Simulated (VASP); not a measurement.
# MoW3 (P4/mmm) in VASP: a series of runs

Runs on MoW3. Level: PBE. Tasks: single point, relaxation of cell and atoms.

Everything below comes from runs of VASP 6.6.1. Logs are shortened: lines on timing, memory, paths and dates and some standing lists are left out, and cuts for length are marked.

## 1. The cell of the first run

It takes space group P4/mmm (No. 123, tetragonal). Conventional cell: a = 4.488 Å, b = 4.488 Å, c = 3.188 Å, α = 90.00°, β = 90.00°, γ = 90.00°. Within 3.6 Å of Mo (site symmetry 4/mmm) lie 12 W at 2.75 to 3.17 Å and 2 Mo at 3.19 Å. Within 3.6 Å of W (site symmetry 4/mmm) lie 10 W at 2.75 to 3.19 Å and 4 Mo at 3.17 Å. W (site symmetry mmm) has 4 Mo at 2.75 Å and 10 W at 2.75 to 3.19 Å within 3.6 Å.

## 2. Single point, PBE

Contents of INCAR:

```
PREC     = Accurate       # precision mode
ENCUT    = 520            # plane-wave cutoff, eV
EDIFF    = 1E-6           # SCF threshold, eV
ISMEAR   = 0              # smearing method
SIGMA    = 0.1            # smearing width, eV
LREAL    = False          # projectors in reciprocal space
LASPH    = True           # aspherical terms in the spheres
NELM     = 60             # most SCF steps
ALGO     = Normal         # electronic algorithm
ISIF     = 2              # what is computed and relaxed
LWAVE    = False          # write WAVECAR
LCHARG   = True           # write CHGCAR
GGA      = PE             # functional
LELF     = True           # ELF
LVHAR    = True         
NBANDS   = 36             # bands
```

Contents of KPOINTS:

```
regular mesh
0
Gamma
  4 4 6
```

Contents of POSCAR:

```
MoW3
1.0
    4.4883796199      0.0000000000      0.0000000000
    0.0000000000      4.4883796199      0.0000000000
    0.0000000000      0.0000000000      3.1878031252
Mo W
1 3
Direct
    0.5000000000      0.5000000000      0.0000000000
    0.0000000000      0.0000000000      0.0000000000
    0.5000000000      0.0000000000      0.5000000000
    0.0000000000      0.5000000000      0.5000000000
```

Potentials or basis: VASP PAW PBE potentials, release 64 (Mo_sv, W_sv).

The run is started by

```
$ cat potpaw_PBE.64/Mo_sv/POTCAR potpaw_PBE.64/W_sv/POTCAR > POTCAR
$ mpirun -np 1 vasp_std > vasp.out
```

OUTCAR:

```text
PREC = Accurate
   ENCUT = 520
   EDIFF = 1E-6
   ISMEAR = 0
   LREAL = False
   LASPH = True
   NELM = 60
   ISIF = 2
   GGA = PE

 ion  position               nearest neighbor table
   1  0.500  0.500  0.000-   3 2.75   4 2.75   3 2.75   4 2.75   3 2.75   3 2.75   4 2.75   4 2.75
                             2 3.17   2 3.17   2 3.17   2 3.17
   2  0.000  0.000  0.000-   3 2.75   4 2.75   3 2.75   4 2.75   4 2.75   4 2.75   3 2.75   3 2.75
                             1 3.17   1 3.17   1 3.17   1 3.17
   3  0.500  0.000  0.500-   1 2.75   2 2.75   1 2.75   2 2.75   1 2.75   1 2.75   2 2.75   2 2.75
                             4 3.17   4 3.17   4 3.17   4 3.17
   4  0.000  0.500  0.500-   1 2.75   2 2.75   1 2.75   2 2.75   2 2.75   2 2.75   1 2.75   1 2.75
                             3 3.17   3 3.17   3 3.17   3 3.17

  LATTYP: Found a simple tetragonal cell.
 ALAT       =     4.4883796199
 C/A-ratio  =     0.7102347384

  Lattice vectors:

 A1 = (   4.4883796199,   0.0000000000,   0.0000000000)
 A2 = (   0.0000000000,   4.4883796199,   0.0000000000)
 A3 = (   0.0000000000,   0.0000000000,   3.1878031252)

Analysis of symmetry for initial positions (statically):
=====================================================================
 Subroutine PRICEL returns:
 Original cell was already a primitive cell.

 Routine SETGRP: Setting up the symmetry group for a
 simple tetragonal supercell.

 Subroutine GETGRP returns: Found 16 space group operations
 (whereof 16 operations were pure point group operations)
 out of a pool of 16 trial point group operations.

The static configuration has the point symmetry D_4h.

Analysis of symmetry for dynamics (positions and initial velocities):
=====================================================================
 Subroutine PRICEL returns:
 Original cell was already a primitive cell.

 Routine SETGRP: Setting up the symmetry group for a
 simple tetragonal supercell.

 Subroutine GETGRP returns: Found 16 space group operations
 (whereof 16 operations were pure point group operations)
 out of a pool of 16 trial point group operations.

The dynamic configuration has the point symmetry D_4h.

 Subroutine INISYM returns: Found 16 space group operations
 (whereof 16 operations are pure point group operations),
 and found     1 'primitive' translations

----------------------------------------------------------------------------------------

                                     Primitive cell

  volume of cell :      64.2201

  direct lattice vectors                    reciprocal lattice vectors
     4.488379620  0.000000000  0.000000000     0.222797554  0.000000000  0.000000000
     0.000000000  4.488379620  0.000000000     0.000000000  0.222797554  0.000000000
     0.000000000  0.000000000  3.187803125     0.000000000  0.000000000  0.313695658

  length of vectors
     4.488379620  4.488379620  3.187803125     0.222797554  0.222797554  0.313695658

  position of ions in fractional coordinates (direct lattice)
     0.500000000  0.500000000  0.000000000
     0.000000000  0.000000000  0.000000000
     0.500000000  0.000000000  0.500000000
     0.000000000  0.500000000  0.500000000

  ion indices of the primitive-cell ions
   primitive index   ion index
                 1           1
                 2           2
                 3           3
                 4           4

----------------------------------------------------------------------------------------

 KPOINTS: regular mesh

Automatic generation of k-mesh.
 Grid dimensions read from file:
 generate k-points for:    4    4    6

 Generating k-lattice:

  Cartesian coordinates                     Fractional coordinates (reciprocal lattice)
     0.055699388  0.000000000  0.000000000     0.250000000  0.000000000  0.000000000
     0.000000000  0.055699388  0.000000000     0.000000000  0.250000000  0.000000000
     0.000000000  0.000000000  0.052282610     0.000000000  0.000000000  0.166666667

  Length of vectors
     0.055699388  0.055699388  0.052282610

  Shift w.r.t. Gamma in fractional coordinates (k-lattice)
     0.000000000  0.000000000  0.000000000

 Subroutine IBZKPT returns following result:
 ===========================================

 Found     24 irreducible k-points:

 Following reciprocal coordinates:
            Coordinates               Weight
  0.000000  0.000000  0.000000      1.000000
  0.250000  0.000000  0.000000      4.000000
  0.500000  0.000000  0.000000      2.000000
  0.250000  0.250000  0.000000      4.000000
  0.500000  0.250000  0.000000      4.000000
  0.500000  0.500000  0.000000      1.000000
[... 16 lines left out ...]
  0.500000  0.250000  0.500000      4.000000
  0.500000  0.500000  0.500000      1.000000
   k-points           NKPTS =     24   k-points in BZ     NKDIM =     24   number of bands    NBANDS=     36
   number of dos      NEDOS =    301   number of ions     NIONS =      4
   total plane-waves  NPLWV =  31104
   dimension x,y,z NGX =    36 NGY =   36 NGZ =   24
   dimension x,y,z NGXF=    72 NGYF=   72 NGZF=   48
   ions per type =               1   3
   NGX,Y,Z   is equivalent  to a cutoff of  13.33, 13.33, 12.52 a.u.
   NGXF,Y,Z  is equivalent  to a cutoff of  26.67, 26.67, 25.03 a.u.
 SYSTEM =  unknown system
   PREC   = accura    normal or accurate (medium, high low for compatibility)
   ISTART =      0    job   : 0-new  1-cont  2-samecut
   ICHARG =      2    charge: 1-file 2-atom 10-const
   ISPIN  =      1    spin polarized calculation?
   LNONCOLLINEAR =      F non collinear calculations
   LSORBIT =      F    spin-orbit coupling
   LASPH  =      T    aspherical Exc in radial PAW
   ENCUT  =  520.0 eV  38.22 Ry    6.18 a.u.   8.35  8.35  5.93*2*pi/ulx,y,z
   NELM   =     60;   NELMIN=  2; NELMDL= -5     # of ELM steps
   EDIFF  = 0.1E-05   stopping-criterion for ELM
   LREAL  =      F    real-space projection
   EDIFFG = 0.1E-04   stopping-criterion for IOM
   NSW    =      0    number of steps for IOM
   IBRION =     -1    ionic relax: 0-MD 1-quasi-New 2-CG
   NFREE  =      0    steps in history (QN), initial steepest desc. (CG)
   ISIF   =      2    stress and relaxation
   ISYM   =      2    0-nonsym 1-usesym 2-fastsym
   POTIM  = 0.5000    time-step for ionic-motion
   TEBEG  =    0.0;   TEEND  =   0.0 temperature during run
   PSTRESS=    0.0 pullay stress
   NELECT =      56.0000    total number of electrons
   NUPDOWN=      -1.0000    fix difference up-down
   EMIN   =  10.00;   EMAX   =-10.00  energy-range for DOS
   EFERMI =   0.00;   METHOD = LEGACY
   ISMEAR =     0;   SIGMA  =   0.10  broadening in eV -4-tet -1-fermi 0-gaus
   EFERMI_NEDOS =   21; number of points for ismear=-14 and -15
   IALGO  =     38    algorithm
   IMIX   =      4    mixing-type and parameters
     AMIX     =   0.40;   BMIX     =  1.00
     AMIX_MAG =   1.60;   BMIX_MAG =  1.00
  volume/ion in A,a.u.               =      16.06       108.34
  Fermi-wavevector in a.u.,A,eV,Ry     =   1.564038  2.955603 33.282772  2.446215
  Thomas-Fermi vector in A             =   2.666721
   LORBIT       =      0    0 simple, 1 ext, 2 COOP (PROOUT), +10 PAW based schemes
   GGA     = PE    functional components
   LHFCALC =     F    Hartree Fock is set to
   AEXX    =    0.0000 exact exchange contribution
   IVDW    =     0    specifies the selected vdW correction
   LEPSILON=     F    determine dielectric tensor
   LRPA    =     F    only Hartree local field effects (RPA)
 non-spin polarized calculation
 Gauss-broadening in eV      SIGMA  =   0.10
  energy-cutoff  :      520.00
  volume of cell :       64.22
 maximum number of plane-waves:      1764
 NGX is ok and might be reduce to    36

 number of electron      55.9999996 magnetization

 Free energy of the ion-electron system (eV)
  ---------------------------------------------------
  ext. energy  EPLUGINS =         0.00000000
  ---------------------------------------------------
  free energy    TOTEN  =       -49.82304476 eV

  energy without entropy =      -49.80662082  energy(sigma->0) =      -49.81483279

 E-fermi :  11.5896     XC(G=0): -13.4890

 val. band max:       11.4381835689   @ k =   0.5000   0.2500   0.0000
 cond. band min:      11.5943537116   @ k =   0.2500   0.2500   0.3333
 fundamental gap:      0.1561701427
 Fermi energy:        11.5896397965

 k-point     1 :       0.0000    0.0000    0.0000
  band No.  band energies     occupation
      1     -62.7021      2.00000
      2     -62.6482      2.00000
      3     -62.4993      2.00000
      4     -49.5487      2.00000
      5     -27.3929      2.00000
      6     -27.3929      2.00000
[... 28 lines left out ...]
     35      16.1188      0.00000
     36      16.1538      0.00000

 k-point     2 :       0.2500    0.0000    0.0000
  band No.  band energies     occupation
      1     -62.6920      2.00000
      2     -62.6510      2.00000
      3     -62.5068      2.00000
      4     -49.5493      2.00000
      5     -27.3683      2.00000
      6     -27.2454      2.00000
[... 28 lines left out ...]
     35      14.1820      0.00000
     36      15.5463      0.00000

 k-point     3 :       0.5000    0.0000    0.0000
  band No.  band energies     occupation
      1     -62.6782      2.00000
      2     -62.6569      2.00000
      3     -62.5148      2.00000
      4     -49.5499      2.00000
      5     -27.3405      2.00000
      6     -26.9593      2.00000
[... 28 lines left out ...]
     35      13.5055      0.00000
     36      13.9318      0.00000
[... 742 lines left out ...]
 k-point    23 :       0.5000    0.2500    0.5000
  band No.  band energies     occupation
      1     -62.6487      2.00000
      2     -62.6486      2.00000
      3     -62.5284      2.00000
      4     -49.5323      2.00000
      5     -27.4349      2.00000
      6     -27.3223      2.00000
[... 28 lines left out ...]
     35      14.7254      0.00000
     36      14.7296      0.00000

 k-point    24 :       0.5000    0.5000    0.5000
  band No.  band energies     occupation
      1     -62.6487      2.00000
      2     -62.6487      2.00000
      3     -62.5284      2.00000
      4     -49.5322      2.00000
      5     -27.5308      2.00000
      6     -27.3425      2.00000
[... 28 lines left out ...]
     35      14.5440      0.00000
     36      14.5440      0.00000

------------------------ aborting loop because EDIFF is reached ----------------------------------------

  FORCE on cell =-STRESS in cart. coord.  units (eV):
  Direction    XX          YY          ZZ          XY          YZ          ZX
  --------------------------------------------------------------------------------------
  -------------------------------------------------------------------------------------
  Total        0.1831044      0.1831044      0.2282558      0.0000000      0.0000000      0.0000000
  in kB        4.5681320      4.5681320      5.6945796      0.0000000      0.0000000      0.0000000
  external PRESSURE =       4.9436146 kB  Pullay stress =       0.0000000 kB

 VOLUME and BASIS-vectors are now :
 -----------------------------------------------------------------------------
  energy-cutoff  :      520.00
  volume of cell :       64.22
      direct lattice vectors                 reciprocal lattice vectors
     4.488379620  0.000000000  0.000000000     0.222797554  0.000000000  0.000000000
     0.000000000  4.488379620  0.000000000     0.000000000  0.222797554  0.000000000
     0.000000000  0.000000000  3.187803125     0.000000000  0.000000000  0.313695658

 POSITION                                       TOTAL-FORCE (eV/Angst)
 -----------------------------------------------------------------------------------
      2.24419      2.24419      0.00000         0.000000      0.000000      0.000000
      0.00000      0.00000      0.00000         0.000000      0.000000      0.000000
      2.24419      0.00000      1.59390         0.000000      0.000000      0.000000
      0.00000      2.24419      1.59390         0.000000      0.000000      0.000000
 -----------------------------------------------------------------------------------
    total drift:                                0.000000      0.000000      0.000000

  FREE ENERGIE OF THE ION-ELECTRON SYSTEM (eV)
  ---------------------------------------------------
  free  energy   TOTEN  =       -49.8230447622 eV

  energy  without entropy=      -49.8066208217  energy(sigma->0) =      -49.81483279
```

Run time: 37 s. Hardware: 1 thread of Intel Xeon 6975P-C (Granite Rapids), shared host; peak memory 0.19 GiB.

What came out:

| Item | Value |
| --- | --- |
| Free energy | -49.8230 eV |
| Pressure | 0.5 GPa |
| Band gap on the k mesh | zero (bands 28 and 29 overlap by 1.49 eV) |

Stress tensor (GPa, compression positive):
```
0.46 0.00 0.00
0.00 0.46 0.00
0.00 0.00 0.57
```

Levels at points of the mesh, in eV from the Fermi level:
```
           k point  band 26  band 27  band 28  band 29  band 30  band 31
(0.00, 0.00, 0.00)    -1.31     0.77     0.77     1.72     1.81     1.97
(0.50, 0.00, 0.00)    -1.81    -0.92    -0.74     0.08     0.11     1.11
(0.50, 0.50, 0.00)    -0.77    -0.77    -0.65    -0.56    -0.56    -0.56
(0.00, 0.00, 0.50)    -2.79    -0.70    -0.70    -0.54    -0.54     0.99
(0.50, 0.00, 0.50)    -2.21    -2.17    -2.07     1.33     1.44     1.73
(0.50, 0.50, 0.50)     0.75     0.75     0.93     1.55     1.84     1.89
```

Caveat: spin-orbit coupling is left out, which moves the levels of the heavy elements.

## 3. Single point, PBE

This run uses another cell than the first one, of 17.49 Å³/atom.

Contents of INCAR:

```
ALGO = Normal
EDIFF = 1E-6
ENCUT = 520
GGA = PE
ISIF = 2
ISMEAR = 0
LASPH = True
LCHARG = False
LREAL = False
LWAVE = False
NBANDS = 36
NELM = 100
PREC = Accurate
SIGMA = 0.1
```

Contents of KPOINTS:

```
k-points
0
Gamma
  4 4 6
```

Contents of POSCAR:

```
MoW3
1.0
    4.6254364800      0.0000000000      0.0000000000
    0.0000000000      4.6254364800      0.0000000000
    0.0000000000      0.0000000000      3.2706775000
Mo W
1 3
Direct
    0.5000000000      0.5000000000      0.0000000000
    0.0000000000      0.0000000000      0.0000000000
    0.5000000000      0.0000000000      0.5000000000
    0.0000000000      0.5000000000      0.5000000000
```

Potentials or basis: VASP PAW PBE potentials, release 64 (Mo_sv, W_sv).

The run is started by

```
$ cat potpaw_PBE.64/Mo_sv/POTCAR potpaw_PBE.64/W_sv/POTCAR > POTCAR
$ mpirun -np 1 vasp_std > vasp.out
```

It took 29 s on 1 thread of Intel Xeon 6975P-C (Granite Rapids), shared host; peak memory 0.19 GiB.

It converged, with:

- Free energy: -49.4296 eV
- Pressure: -20.8 GPa
- Band gap on the k mesh: zero (bands 28 and 29 overlap by 1.22 eV)

Stress tensor (GPa, compression positive):
```
-21.36   0.00   0.00
  0.00 -21.36   0.00
  0.00   0.00 -19.82
```

Levels at points of the mesh, in eV from the Fermi level:
```
           k point  band 26  band 27  band 28  band 29  band 30  band 31
(0.00, 0.00, 0.00)    -1.20     0.51     0.51     1.50     1.66     1.69
(0.50, 0.00, 0.00)    -1.65    -0.80    -0.63     0.06     0.08     0.99
(0.50, 0.50, 0.00)    -0.66    -0.66    -0.56    -0.52    -0.52    -0.51
(0.00, 0.00, 0.50)    -2.39    -0.65    -0.65    -0.51    -0.51     0.88
(0.50, 0.00, 0.50)    -2.08    -2.04    -1.94     1.19     1.30     1.56
(0.50, 0.50, 0.50)     0.52     0.52     0.70     1.36     1.66     1.69
```

Caveat: the cell stands under tension; spin-orbit coupling is left out, which moves the levels of the heavy elements.

[end of part 1 of 2]

The gap in the log of VASP goes by the Fermi energy; the results here count the filled bands.